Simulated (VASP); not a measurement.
**RuC32 (a cell with a defect): single point with PBE**

RuC32 (a cell with a defect):

```
C Ru
1.0
    -3.57162    3.57162    3.57162
     3.57162   -3.57162    3.57162
     3.57162    3.57162   -3.57162
C Ru
32 1
Direct
  0.97829 0.97539 0.97609
  0.99840 0.25239 0.74971
  0.02508 0.50937 0.50796
  0.00087 0.75367 0.25246
  0.25161 0.99964 0.75465
  0.24931 0.23540 0.54960
  0.19549 0.46742 0.19590
  0.25261 0.75638 0.00017
  0.50079 0.01190 0.49569
  0.54898 0.25222 0.24787
  0.50093 0.51387 0.02943
  0.50958 0.79686 0.75953
  0.75821 0.00413 0.25362
  0.74810 0.25021 0.00100
  0.74846 0.48959 0.79209
  0.77488 0.77348 0.49963
  0.00564 0.00145 0.74718
  0.00463 0.25095 0.50961
  0.99170 0.50269 0.24427
  0.99876 0.74812 0.00389
  0.24721 0.99022 0.50153
  0.17008 0.22992 0.17472
  0.24400 0.50738 0.99483
  0.25762 0.76107 0.75582
  0.51015 0.00457 0.25073
  0.50011 0.24643 0.99938
  0.50434 0.45545 0.79351
  0.54856 0.82085 0.54637
  0.75016 0.00389 0.00643
  0.75464 0.24871 0.75579
  0.78418 0.51088 0.46374
  0.75698 0.76296 0.25418
  0.47058 0.47065 0.48329
```

* Program: VASP 6.6.1
* Task: single point
* Functional: PBE
* Potentials or basis: VASP PAW PBE potentials, release 64 (C, Ru_pv)
* Cutoff: 520 eV
* k mesh: 1 × 1 × 1, shifted
* Occupations: gaussian, width 0.01 eV
* Spin: no spin polarisation

```
Pressure               : 59.3 GPa
Largest force          : 0.058 eV/Å
Band gap on the k mesh : 0.96 eV
```

Forces on the atoms (eV/Å):
```
C   -0.022 -0.002 -0.007
C    0.007  0.011 -0.016
C   -0.008  0.014  0.012
C    0.007 -0.004  0.006
C    0.014  0.014 -0.001
C   -0.006 -0.023 -0.017
C    0.016  0.002  0.023
C    0.006 -0.009  0.002
C   -0.001 -0.021  0.004
C    0.004 -0.004  0.000
C    0.019  0.010 -0.007
C   -0.005  0.022 -0.017
C    0.004 -0.005  0.019
C    0.002  0.001 -0.002
C    0.001 -0.008  0.009
C    0.014  0.003 -0.028
C    0.007  0.014  0.027
C   -0.006 -0.015  0.019
C    0.021 -0.008 -0.013
C    0.003  0.005 -0.004
C   -0.028  0.000 -0.013
C   -0.020  0.002 -0.055
C   -0.014 -0.022  0.016
C   -0.003  0.013 -0.011
C    0.004  0.005 -0.014
C    0.001 -0.016  0.003
C    0.019  0.012  0.003
C   -0.039 -0.008  0.027
C    0.020  0.033  0.008
C   -0.031 -0.004 -0.012
C    0.022 -0.018  0.001
C   -0.017 -0.001 -0.009
Ru   0.011  0.008  0.045
```

Stress tensor (GPa, compression positive):
```
54.06  3.73 -3.16
 3.73 65.47 -9.73
-3.16 -9.73 58.35
```

Levels at points of the mesh, in eV from the valence-band top:
```
           k point  band 68  band 69  band 70  band 71  band 72  band 73  band 74  band 75
(0.25, 0.25, 0.25)    -2.42    -1.85    -1.43     0.00     0.96     1.90     2.38     2.97
```

Wall time 72 s on 1 thread of Intel Xeon 8481C, on a shared host, peak memory 0.31 GiB.

Caveat: the k points lie up to 1.24 Å⁻¹ apart, too coarse for converged energies, forces and pressures.
